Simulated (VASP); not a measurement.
A run of VASP 6.6.1 is set up as follows.

Contents of INCAR:

```
PREC     = Accurate       # precision mode
ENCUT    = 520            # plane-wave cutoff, eV
EDIFF    = 1E-6           # SCF threshold, eV
ISMEAR   = 0              # smearing method
SIGMA    = 0.05           # smearing width, eV
LREAL    = F              # projectors in reciprocal space
LASPH    = T              # aspherical terms in the spheres
NELM     = 120            # most SCF steps
ALGO     = Normal         # electronic algorithm
ISIF     = 2              # what is computed and relaxed
LWAVE    = F              # write WAVECAR
LCHARG   = F              # write CHGCAR
LDIPOL   = T            
IDIPOL   = 3            
DIPOL    = 0.5 0.5 0.354
GGA      = PE             # functional
IVDW     = 12             # dispersion correction
NBANDS   = 24             # bands
GGA_COMPAT= F            
NELMDL   = -8
```

KPOINTS

```
Automatic mesh
0
Gamma
  9 9 1
```

File POSCAR:

```
HfCS2O
1.0
    3.5128933307      0.0000000000      0.0000000000
   -1.7564466654      3.0422548652      0.0000000000
    0.0000000000      0.0000000000     22.0900026297
Hf S O C
1 2 1 1
Direct
    0.0000000000      0.0000000000      0.2521503238
    0.3333333333      0.6666666667      0.3232232585
    0.3333333333      0.6666666667      0.1810773890
    0.3333333333      1.1666666667      0.4816659739
    0.3333333333      1.1666666667      0.5337257232
```

Potentials or basis: VASP PAW PBE potentials, release 64 (Hf_pv, S, O, C).

Launch:

```bash
$ cat potpaw_PBE.64/Hf_pv/POTCAR potpaw_PBE.64/S/POTCAR potpaw_PBE.64/O/POTCAR potpaw_PBE.64/C/POTCAR > POTCAR
$ mpirun -np 1 vasp_std > vasp.out
```

(1) What does it give for the largest force?

(2) Estimate the dispersion energy per atom.

(3) Predict the band gap on the k mesh.

Answers

(1) 0.735 eV/Å.

(2) -0.171 eV.

(3) 1.10 eV (least direct gap 1.42 eV).

Caveat: spin-orbit coupling is left out, which moves the levels of the heavy elements.

Timing: the PBE+D3(BJ) single point behind this (5 atoms in its input) needed 6.6 min of wall time on one MPI rank of Intel Xeon 8259CL. The host was shared with other jobs.
